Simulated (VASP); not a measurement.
Here is a VASP 6.6.1 calculation.

Contents of INCAR:

```
ALGO     = Normal         # electronic algorithm
EDIFF    = 1E-6           # SCF threshold, eV
ENCUT    = 500            # plane-wave cutoff, eV
GGA      = PE             # functional
GGA_COMPAT= False        
ISIF     = 2              # what is computed and relaxed
ISMEAR   = 0              # smearing method
LASPH    = True           # aspherical terms in the spheres
LCHARG   = False          # write CHGCAR
LREAL    = False          # projectors in reciprocal space
LWAVE    = False          # write WAVECAR
NBANDS   = 16             # bands
NELM     = 120            # most SCF steps
PREC     = Accurate       # precision mode
SIGMA    = 0.15           # smearing width, eV
```

File KPOINTS:

```
k-points
0
Gamma
  3 3 3
```

File POSCAR:

```
ZrH4
1.0
    1.8694718617     -2.9760033115      0.1626505038
    1.8694718617      2.9760033115      0.1626505038
   -0.3235037046      0.0000000000      3.5626849393
Zr H
1 4
Direct
    0.0000000000      0.0000000000      0.0000000000
    0.2302826342      0.2302826342      0.5013186281
    0.7697173658      0.7697173658      0.4986813719
    0.6584331491      0.3415668509      0.0000000000
    0.3415668509      0.6584331491      0.0000000000
```

Potentials or basis: VASP PAW PBE potentials, release 64 (Zr_sv, H).

Command:

```console
$ cat potpaw_PBE.64/Zr_sv/POTCAR potpaw_PBE.64/H/POTCAR > POTCAR
$ mpirun -np 1 vasp_std > vasp.out
```

**Question.** Predict the pressure.

**Answer.** -0.3 GPa.

**Question.** Estimate the band gap on the k mesh.

**Answer.** Zero (bands 8 and 9 overlap by 0.75 eV).

**Question.** Predict the largest force.

**Answer.** 0.062 eV/Å.

Forces on the atoms (eV/Å):
```
Zr   0.000  0.000  0.000
H   -0.058  0.000 -0.023
H    0.058  0.000  0.023
H    0.000 -0.012  0.000
H    0.000  0.012  0.000
```

Caveat: the k points lie up to 0.66 Å⁻¹ apart, too coarse for converged energies and pressures of a metal.

The PBE single point behind this (5 atoms in its input) took 8.8 s of wall time on one MPI rank of Intel Xeon 8481C. The host was shared with other jobs.
